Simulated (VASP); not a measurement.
# TiSi6Mo (P4/mmm) in VASP: further runs

TiSi6Mo is run at these levels: PBE; tasks: single point.

All numbers are computed with VASP 6.6.1; they aren't measurements. Logs are shortened: lines on timing, memory, paths and dates and some standing lists are left out, and cuts for length are marked.

### 1 The cell of the first run

Symmetry: P4/mmm, No. 123, tetragonal system. The conventional cell has a = 3.352 Å, b = 3.352 Å, c = 10.128 Å, α = 90.00°, β = 90.00°, γ = 90.00°. Ti (site symmetry 4/mmm) has 10 Si at 2.50 to 2.71 Å and 4 Ti at 3.35 Å within 3.4 Å. Si (site symmetry 4mm) has 10 Si at 2.47 to 3.35 Å and 4 Ti at 2.71 Å within 3.4 Å. Si (site symmetry 4mm) has 1 Ti at 2.50 Å and 1 Mo at 2.56 Å and 12 Si at 2.65 to 3.35 Å within 3.4 Å. Within 3.4 Å of Si (site symmetry 4mm) lie 10 Si at 2.47 to 3.35 Å and 4 Mo at 2.70 Å. Within 3.4 Å of Mo (site symmetry 4/mmm) lie 10 Si at 2.56 to 2.70 Å and 4 Mo at 3.35 Å.

### 2 Single point, PBE

File INCAR:

```
PREC     = Accurate       # precision mode
ENCUT    = 500            # plane-wave cutoff, eV
EDIFF    = 1E-6           # SCF threshold, eV
ISMEAR   = 0              # smearing method
SIGMA    = 0.1            # smearing width, eV
LREAL    = False          # projectors in reciprocal space
LASPH    = True           # aspherical terms in the spheres
NELM     = 120            # most SCF steps
ALGO     = Normal         # electronic algorithm
ISIF     = 2              # what is computed and relaxed
LWAVE    = False          # write WAVECAR
LCHARG   = False          # write CHGCAR
GGA      = PE             # functional
NBANDS   = 35             # bands
GGA_COMPAT= False
```

File KPOINTS:

```
regular mesh
0
Gamma
  6 6 2
```

File POSCAR:

```
TiSi6Mo
1.0
    3.3520425429      0.0000000000      0.0000000000
    0.0000000000      3.3520425429      0.0000000000
    0.0000000000      0.0000000000     10.1281909766
Ti Si Mo
1 6 1
Direct
    0.0000000000      0.0000000000      0.0000000000
    0.5000000000      0.5000000000      0.8707681298
    0.5000000000      0.5000000000      0.1292318702
    0.0000000000      0.0000000000      0.7531417472
    0.0000000000      0.0000000000      0.2468582528
    0.5000000000      0.5000000000      0.6271101970
    0.5000000000      0.5000000000      0.3728898030
    0.0000000000      0.0000000000      0.5000000000
```

Potentials or basis: VASP PAW PBE potentials, release 64 (Ti_sv, Si, Mo_sv).

Launch:

```sh
> cat potpaw_PBE.64/Ti_sv/POTCAR potpaw_PBE.64/Si/POTCAR potpaw_PBE.64/Mo_sv/POTCAR > POTCAR
> mpirun -np 1 vasp_std > vasp.out
```

OUTCAR:

```text
PREC = Accurate
   ENCUT = 500
   EDIFF = 1E-6
   ISMEAR = 0
   LREAL = False
   LASPH = True
   NELM = 120
   ISIF = 2
   GGA = PE

 ion  position               nearest neighbor table
   1  0.000  0.000  0.000-   4 2.50   5 2.50   2 2.71   3 2.71   2 2.71   3 2.71   2 2.71   3 2.71
                             2 2.71   3 2.71
   2  0.500  0.500  0.871-   6 2.47   3 2.62   4 2.65   4 2.65   4 2.65   4 2.65   1 2.71   1 2.71
                             1 2.71   1 2.71
   3  0.500  0.500  0.129-   7 2.47   2 2.62   5 2.65   5 2.65   5 2.65   5 2.65   1 2.71   1 2.71
                             1 2.71   1 2.71
   4  0.000  0.000  0.753-   1 2.50   8 2.56   2 2.65   2 2.65   2 2.65   2 2.65   6 2.69   6 2.69
                             6 2.69   6 2.69
   5  0.000  0.000  0.247-   1 2.50   8 2.56   3 2.65   3 2.65   3 2.65   3 2.65   7 2.69   7 2.69
                             7 2.69   7 2.69
   6  0.500  0.500  0.627-   2 2.47   7 2.57   4 2.69   4 2.69   4 2.69   4 2.69   8 2.70   8 2.70
                             8 2.70   8 2.70
   7  0.500  0.500  0.373-   3 2.47   6 2.57   5 2.69   5 2.69   5 2.69   5 2.69   8 2.70   8 2.70
                             8 2.70   8 2.70
   8  0.000  0.000  0.500-   4 2.56   5 2.56   6 2.70   7 2.70   6 2.70   7 2.70   6 2.70   7 2.70
                             6 2.70   7 2.70

  LATTYP: Found a simple tetragonal cell.
 ALAT       =     3.3520425429
 C/A-ratio  =     3.0214983393

  Lattice vectors:

 A1 = (   3.3520425429,   0.0000000000,   0.0000000000)
 A2 = (   0.0000000000,   3.3520425429,   0.0000000000)
 A3 = (   0.0000000000,   0.0000000000,  10.1281909766)

Analysis of symmetry for initial positions (statically):
=====================================================================
 Subroutine PRICEL returns:
 Original cell was already a primitive cell.

 Routine SETGRP: Setting up the symmetry group for a
 simple tetragonal supercell.

 Subroutine GETGRP returns: Found 16 space group operations
 (whereof 16 operations were pure point group operations)
 out of a pool of 16 trial point group operations.

The static configuration has the point symmetry D_4h.

Analysis of symmetry for dynamics (positions and initial velocities):
=====================================================================
 Subroutine PRICEL returns:
 Original cell was already a primitive cell.

 Routine SETGRP: Setting up the symmetry group for a
 simple tetragonal supercell.

 Subroutine GETGRP returns: Found 16 space group operations
 (whereof 16 operations were pure point group operations)
 out of a pool of 16 trial point group operations.

The dynamic configuration has the point symmetry D_4h.

 Subroutine INISYM returns: Found 16 space group operations
 (whereof 16 operations are pure point group operations),
 and found     1 'primitive' translations

----------------------------------------------------------------------------------------

                                     Primitive cell

  volume of cell :     113.8023

  direct lattice vectors                    reciprocal lattice vectors
     3.352042543  0.000000000  0.000000000     0.298325569  0.000000000  0.000000000
     0.000000000  3.352042543  0.000000000     0.000000000  0.298325569  0.000000000
     0.000000000  0.000000000 10.128190977     0.000000000  0.000000000  0.098734315

  length of vectors
     3.352042543  3.352042543 10.128190977     0.298325569  0.298325569  0.098734315

  position of ions in fractional coordinates (direct lattice)
     0.000000000  0.000000000  0.000000000
     0.500000000  0.500000000  0.870768130
     0.500000000  0.500000000  0.129231870
     0.000000000  0.000000000  0.753141747
     0.000000000  0.000000000  0.246858253
     0.500000000  0.500000000  0.627110197
     0.500000000  0.500000000  0.372889803
     0.000000000  0.000000000  0.500000000

  ion indices of the primitive-cell ions
   primitive index   ion index
                 1           1
                 2           2
                 3           3
                 4           4
                 5           5
                 6           6
                 7           7
                 8           8

----------------------------------------------------------------------------------------

 KPOINTS: regular mesh

Automatic generation of k-mesh.
 Grid dimensions read from file:
 generate k-points for:    6    6    2

 Generating k-lattice:

  Cartesian coordinates                     Fractional coordinates (reciprocal lattice)
     0.049720928  0.000000000  0.000000000     0.166666667  0.000000000  0.000000000
     0.000000000  0.049720928  0.000000000     0.000000000  0.166666667  0.000000000
     0.000000000  0.000000000  0.049367158     0.000000000  0.000000000  0.500000000

  Length of vectors
     0.049720928  0.049720928  0.049367158

  Shift w.r.t. Gamma in fractional coordinates (k-lattice)
     0.000000000  0.000000000  0.000000000

 Subroutine IBZKPT returns following result:
 ===========================================

 Found     20 irreducible k-points:

 Following reciprocal coordinates:
            Coordinates               Weight
  0.000000  0.000000  0.000000      1.000000
  0.166667  0.000000  0.000000      4.000000
  0.333333  0.000000  0.000000      4.000000
  0.500000  0.000000  0.000000      2.000000
  0.166667  0.166667  0.000000      4.000000
  0.333333  0.166667  0.000000      8.000000
[... 12 lines left out ...]
  0.500000  0.333333  0.500000      4.000000
  0.500000  0.500000  0.500000      1.000000
   k-points           NKPTS =     20   k-points in BZ     NKDIM =     20   number of bands    NBANDS=     35
   number of dos      NEDOS =    301   number of ions     NIONS =      8
   total plane-waves  NPLWV =  46080
   dimension x,y,z NGX =    24 NGY =   24 NGZ =   80
   dimension x,y,z NGXF=    48 NGYF=   48 NGZF=  160
   ions per type =               1   6   1
   NGX,Y,Z   is equivalent  to a cutoff of  11.90, 11.90, 13.13 a.u.
   NGXF,Y,Z  is equivalent  to a cutoff of  23.81, 23.81, 26.26 a.u.
 SYSTEM =  unknown system
   PREC   = accura    normal or accurate (medium, high low for compatibility)
   ISTART =      0    job   : 0-new  1-cont  2-samecut
   ICHARG =      2    charge: 1-file 2-atom 10-const
   ISPIN  =      1    spin polarized calculation?
   LNONCOLLINEAR =      F non collinear calculations
   LSORBIT =      F    spin-orbit coupling
   LASPH  =      T    aspherical Exc in radial PAW
   ENCUT  =  500.0 eV  36.75 Ry    6.06 a.u.   6.11  6.11 18.47*2*pi/ulx,y,z
   NELM   =    120;   NELMIN=  2; NELMDL= -5     # of ELM steps
   EDIFF  = 0.1E-05   stopping-criterion for ELM
   LREAL  =      F    real-space projection
   EDIFFG = 0.1E-04   stopping-criterion for IOM
   NSW    =      0    number of steps for IOM
   IBRION =     -1    ionic relax: 0-MD 1-quasi-New 2-CG
   NFREE  =      0    steps in history (QN), initial steepest desc. (CG)
   ISIF   =      2    stress and relaxation
   ISYM   =      2    0-nonsym 1-usesym 2-fastsym
   POTIM  = 0.5000    time-step for ionic-motion
   TEBEG  =    0.0;   TEEND  =   0.0 temperature during run
   PSTRESS=    0.0 pullay stress
   NELECT =      50.0000    total number of electrons
   NUPDOWN=      -1.0000    fix difference up-down
   EMIN   =  10.00;   EMAX   =-10.00  energy-range for DOS
   EFERMI =   0.00;   METHOD = LEGACY
   ISMEAR =     0;   SIGMA  =   0.10  broadening in eV -4-tet -1-fermi 0-gaus
   EFERMI_NEDOS =   21; number of points for ismear=-14 and -15
   IALGO  =     38    algorithm
   IMIX   =      4    mixing-type and parameters
     AMIX     =   0.40;   BMIX     =  1.00
     AMIX_MAG =   1.60;   BMIX_MAG =  1.00
  volume/ion in A,a.u.               =      14.23        96.00
  Fermi-wavevector in a.u.,A,eV,Ry     =   1.244556  2.351870 21.074339  1.548920
  Thomas-Fermi vector in A             =   2.378818
   LORBIT       =      0    0 simple, 1 ext, 2 COOP (PROOUT), +10 PAW based schemes
   GGA     = PE    functional components
   LHFCALC =     F    Hartree Fock is set to
   AEXX    =    0.0000 exact exchange contribution
   IVDW    =     0    specifies the selected vdW correction
   LEPSILON=     F    determine dielectric tensor
   LRPA    =     F    only Hartree local field effects (RPA)
 non-spin polarized calculation
 Gauss-broadening in eV      SIGMA  =   0.10
  energy-cutoff  :      500.00
  volume of cell :      113.80
 maximum number of plane-waves:      2920
   NGX = 13   NGY = 13   NGZ = 37

 number of electron      49.9999995 magnetization

 Free energy of the ion-electron system (eV)
  ---------------------------------------------------
  ext. energy  EPLUGINS =         0.00000000
  ---------------------------------------------------
  free energy    TOTEN  =       -52.25132037 eV

  energy without entropy =      -52.23817729  energy(sigma->0) =      -52.24474883

 E-fermi :  10.8833     XC(G=0): -11.7236

 val. band max:       10.8314250265   @ k =   0.5000   0.1667   0.5000
 cond. band min:      10.9179069702   @ k =   0.1667   0.1667   0.5000
 fundamental gap:      0.0864819437
 Fermi energy:        10.8833312772

 k-point     1 :       0.0000    0.0000    0.0000
  band No.  band energies     occupation
      1     -50.2307      2.00000
      2     -45.7004      2.00000
      3     -24.3987      2.00000
      4     -24.3016      2.00000
      5     -24.3016      2.00000
      6     -22.0580      2.00000
[... 27 lines left out ...]
     34      14.3166      0.00000
     35      14.5555      0.00000

 k-point     2 :       0.1667    0.0000    0.0000
  band No.  band energies     occupation
      1     -50.2283      2.00000
      2     -45.6985      2.00000
      3     -24.3942      2.00000
      4     -24.3405      2.00000
      5     -24.2979      2.00000
      6     -22.0546      2.00000
[... 27 lines left out ...]
     34      14.1606      0.00000
     35      14.5339      0.00000
[... 644 lines left out ...]
     34      14.4540      0.00000
     35      14.8561      0.00000

 k-point    20 :       0.5000    0.5000    0.5000
  band No.  band energies     occupation
      1     -50.2119      2.00000
      2     -45.6851      2.00000
      3     -24.4325      2.00000
      4     -24.4325      2.00000
      5     -24.3644      2.00000
      6     -22.0439      2.00000
[... 27 lines left out ...]
     34      13.9573      0.00000
     35      15.0378      0.00000

------------------------ aborting loop because EDIFF is reached ----------------------------------------

  FORCE on cell =-STRESS in cart. coord.  units (eV):
  Direction    XX          YY          ZZ          XY          YZ          ZX
  --------------------------------------------------------------------------------------
  -------------------------------------------------------------------------------------
  Total       -0.9531401     -0.9531401      1.3215025      0.0000000      0.0000000     -0.0000000
  in kB      -13.4188843    -13.4188843     18.6049128      0.0000000      0.0000000     -0.0000000
  external PRESSURE =      -2.7442853 kB  Pullay stress =       0.0000000 kB

 VOLUME and BASIS-vectors are now :
 -----------------------------------------------------------------------------
  energy-cutoff  :      500.00
  volume of cell :      113.80
      direct lattice vectors                 reciprocal lattice vectors
     3.352042543  0.000000000  0.000000000     0.298325569  0.000000000  0.000000000
     0.000000000  3.352042543  0.000000000     0.000000000  0.298325569  0.000000000
     0.000000000  0.000000000 10.128190977     0.000000000  0.000000000  0.098734315

 POSITION                                       TOTAL-FORCE (eV/Angst)
 -----------------------------------------------------------------------------------
      0.00000      0.00000      0.00000        -0.000000     -0.000000      0.000000
      1.67602      1.67602      8.81931        -0.000000     -0.000000      0.154987
      1.67602      1.67602      1.30889        -0.000000     -0.000000     -0.154987
      0.00000      0.00000      7.62796        -0.000000     -0.000000     -0.048304
      0.00000      0.00000      2.50023        -0.000000     -0.000000      0.048304
      1.67602      1.67602      6.35149         0.000000      0.000000     -0.142723
      1.67602      1.67602      3.77670        -0.000000      0.000000      0.142723
      0.00000      0.00000      5.06410        -0.000000     -0.000000      0.000000
 -----------------------------------------------------------------------------------
    total drift:                               -0.000000      0.000000      0.000000

  FREE ENERGIE OF THE ION-ELECTRON SYSTEM (eV)
  ---------------------------------------------------
  free  energy   TOTEN  =       -52.2513203725 eV

  energy  without entropy=      -52.2381772911  energy(sigma->0) =      -52.24474883
```

Run time: 2 min. Hardware: 1 thread of Intel Xeon (Emerald Rapids), shared host; peak memory 0.24 GiB.

Results:

* Free energy: -52.2513 eV
* Pressure: -0.3 GPa
* Largest force: 0.155 eV/Å
* Band gap on the k mesh: zero (bands 25 and 26 overlap by 2.13 eV)

Forces in eV/Å, atoms in the order of the input:
```
Ti   0.000  0.000  0.000
Si   0.000  0.000  0.155
Si   0.000  0.000 -0.155
Si   0.000  0.000 -0.048
Si   0.000  0.000  0.048
Si   0.000  0.000 -0.143
Si   0.000  0.000  0.143
Mo   0.000  0.000  0.000
```

### 3 Single point, PBE

This run uses another cell than the first one, of 14.26 Å³/atom.

File INCAR:

```
SYSTEM = TiSi6Mo
  PREC = Accurate
  ENCUT = 500
  EDIFF = 1E-6
  ISMEAR = 0
  SIGMA = 0.2
  LREAL = .False.
  LASPH = .True.
  NELM = 120
  ALGO = Normal
  ISIF = 2
  LWAVE = .False.
  LCHARG = .True.
  GGA = PE
  LELF = .True.
  LVHAR = .True.
  NBANDS = 35
  GGA_COMPAT = .False.
```

File KPOINTS:

```
Automatic mesh
0
Gamma
  4 4 2
  0 0 0
```

File POSCAR:

```
TiSi6Mo
1.0
    4.1567167717      0.0000000000      0.0000000000
    0.0000000000      4.1567167717      0.0000000000
    0.0000000000      0.0000000000      6.6029993002
Ti Si Mo
1 6 1
Direct
    0.0000000000      0.0000000000      0.0000000000
    0.5000000000      0.5000000000      0.0000000000
    0.5000000000      0.5000000000      0.5000000000
    0.5000000000      0.0000000000      0.2599528181
    0.5000000000      0.0000000000      0.7400471819
    0.0000000000      0.5000000000      0.2599528181
    0.0000000000      0.5000000000      0.7400471819
    0.0000000000      0.0000000000      0.5000000000
```

Potentials or basis: VASP PAW PBE potentials, release 64 (Ti_sv, Si, Mo_sv).

Launch:

```sh
> cat potpaw_PBE.64/Ti_sv/POTCAR potpaw_PBE.64/Si/POTCAR potpaw_PBE.64/Mo_sv/POTCAR > POTCAR
> mpirun -np 1 vasp_std > vasp.out
```

OUTCAR:

```text
SYSTEM = TiSi6Mo
   PREC = Accurate
   ENCUT = 500
   EDIFF = 1E-6
   ISMEAR = 0
   LREAL = .False.
   LASPH = .True.
   NELM = 120
   ISIF = 2
   GGA = PE

 ion  position               nearest neighbor table
   1  0.000  0.000  0.000-   4 2.70   5 2.70   6 2.70   7 2.70   6 2.70   7 2.70   4 2.70   5 2.70
                             2 2.94   2 2.94   2 2.94   2 2.94
   2  0.500  0.500  0.000-   4 2.70   5 2.70   6 2.70   7 2.70   4 2.70   5 2.70   6 2.70   7 2.70
                             1 2.94   1 2.94   1 2.94   1 2.94
   3  0.500  0.500  0.500-   4 2.61   5 2.61   6 2.61   7 2.61   4 2.61   5 2.61   6 2.61   7 2.61
                             8 2.94   8 2.94   8 2.94   8 2.94
[... 665 lines left out ...]
  external PRESSURE =      -1.2933460 kB  Pullay stress =       0.0000000 kB

 VOLUME and BASIS-vectors are now :
 -----------------------------------------------------------------------------
  energy-cutoff  :      500.00
  volume of cell :      114.09
      direct lattice vectors                 reciprocal lattice vectors
     4.156716772  0.000000000  0.000000000     0.240574486  0.000000000  0.000000000
     0.000000000  4.156716772  0.000000000     0.000000000  0.240574486  0.000000000
     0.000000000  0.000000000  6.602999300     0.000000000  0.000000000  0.151446328

 POSITION                                       TOTAL-FORCE (eV/Angst)
 -----------------------------------------------------------------------------------
      0.00000      0.00000      0.00000        -0.000000      0.000000      0.000000
      2.07836      2.07836      0.00000        -0.000000      0.000000      0.000000
      2.07836      2.07836      3.30150        -0.000000      0.000000      0.000000
      2.07836      0.00000      1.71647        -0.000000     -0.000000     -0.019697
      2.07836      0.00000      4.88653        -0.000000     -0.000000      0.019697
      0.00000      2.07836      1.71647        -0.000000     -0.000000     -0.019697
      0.00000      2.07836      4.88653         0.000000      0.000000      0.019697
      0.00000      0.00000      3.30150        -0.000000      0.000000      0.000000
 -----------------------------------------------------------------------------------
    total drift:                                0.000000     -0.000000      0.000000

  FREE ENERGIE OF THE ION-ELECTRON SYSTEM (eV)
  ---------------------------------------------------
  free  energy   TOTEN  =       -50.5768600920 eV

  energy  without entropy=      -50.4527871766  energy(sigma->0) =      -50.51482363
```

Wall time 45 s (1 thread of Intel Xeon (Emerald Rapids), shared host); peak memory 0.22 GiB.

Results:

- Free energy: -50.5769 eV
- Pressure: -0.1 GPa
- Largest force: 0.020 eV/Å
- Band gap on the k mesh: zero (bands 25 and 26 overlap by 0.97 eV)

Forces on the atoms (eV/Å):
```
Ti   0.000  0.000  0.000
Si   0.000  0.000  0.000
Si   0.000  0.000  0.000
Si   0.000  0.000 -0.020
Si   0.000  0.000  0.020
Si   0.000  0.000 -0.020
Si   0.000  0.000  0.020
Mo   0.000  0.000  0.000
```

Levels at points of the mesh, in eV from the Fermi level:
```tsv
k point	band 21	band 22	band 23	band 24	band 25	band 26	band 27	band 28	band 29	band 30
(0.00, 0.00, 0.00)	-1.65	-1.57	-1.57	-0.86	-0.55	-0.18	-0.18	-0.04	1.16	1.22
(0.50, 0.00, 0.00)	-1.95	-1.94	-1.51	-1.47	-0.13	0.00	0.06	0.69	1.24	1.73
(0.50, 0.50, 0.00)	-1.62	-1.31	-1.24	-0.17	0.35	0.53	1.02	1.62	1.82	1.82
(0.00, 0.00, 0.50)	-1.66	-1.66	-1.58	-1.03	-1.03	-0.61	-0.26	-0.22	0.03	0.86
(0.50, 0.00, 0.50)	-2.67	-2.66	-1.86	-1.07	-0.39	0.28	0.42	0.85	1.02	1.03
(0.50, 0.50, 0.50)	-3.50	-3.48	-1.26	-1.00	0.23	0.23	1.01	1.59	2.59	2.59
```

Caveat: the k points lie up to 0.48 Å⁻¹ apart, too coarse for converged energies and pressures of a metal.

The gap in the log of VASP goes by the Fermi energy; the results here count the filled bands.